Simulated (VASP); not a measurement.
## ZrO2: elastic constants with PBE

The system is ZrO2.

```
Zr O
1.0
     3.58586    0.00000    0.00000
     0.00000    3.58586    0.00000
     0.00000    0.00000    5.17755
Zr O
2 4
Direct
  0.00000 0.00000 0.00000
  0.50000 0.50000 0.50000
  0.00000 0.50000 0.20200
  0.00000 0.50000 0.70200
  0.50000 0.00000 0.29800
  0.50000 0.00000 0.79800
```

```json
{
 "Program": "VASP 6.6.1",
 "Task": "elastic constants",
 "Functional": "PBE",
 "Potentials or basis": "VASP PAW PBE potentials, release 64 (Zr_sv, O)",
 "Cutoff": "600 eV",
 "k mesh": "6 × 6 × 6",
 "Occupations": "gaussian, width 0.01 eV",
 "Spin": "no spin polarisation",
 "Dipole correction": "no",
 "Ions in elastic constants": "relaxed",
 "Further INCAR settings": "ALGO = Normal; EDIFF = 1e-08; IBRION = 6; POTIM = 0.015; NSW = 1; ISIF = 3"
}
```

```json
{"Voigt bulk modulus": "209 GPa", "Highest phonon frequency at Γ, LO-TO splitting left out": "650 cm⁻¹"}
```

Phonon frequencies in cm⁻¹ (negative: imaginary):
| q point | frequencies |
| --- | --- |
| (0.000, 0.000, 0.000) | 0 0 0 121 121 139 139 283 311 334 442 442 447 447 593 646 646 650 |

Elastic tensor in Voigt notation (GPa, in the Cartesian axes of the cell as first typed):
```
385 235  78   0   0   0
235 385  78   0   0   0
 78  78 325   0   0   0
  0   0   0  37   0   0
  0   0   0   0  37   0
  0   0   0   0   0 170
```

Clamped-ion elastic tensor (GPa):
```
460 210 135   0   0   0
210 460 135   0   0   0
135 135 454   0   0   0
  0   0   0  95   0   0
  0   0   0   0  95   0
  0   0   0   0   0 170
```

Wall time 5.8 min on 4 MPI ranks on AMD EPYC 9R45 96-Core Processor (Zen 5) (shared host), peak memory 0.38 GiB a rank.

Note on the elastic constants: the cell is under a pressure of 7.1 GPa, the mean of the first three numbers on OUTCAR's first "in kB" line. By convention, VASP's IBRION = 6 tables give the curvature of the energy in logarithmic strain, while the moduli and stability follow from the slopes of stress against strain. In a stressed cell the two differ by the pressure in the nine constants of the upper-left block (C11, C12, …, C33). So 7.1 GPa was added to those nine, and the others, such as C44, are unchanged. That makes C11 385 GPa in place of 378, and the Voigt bulk modulus 209 GPa in place of 202.

Caveat: the cell is under stress, which shifts elastic constants.
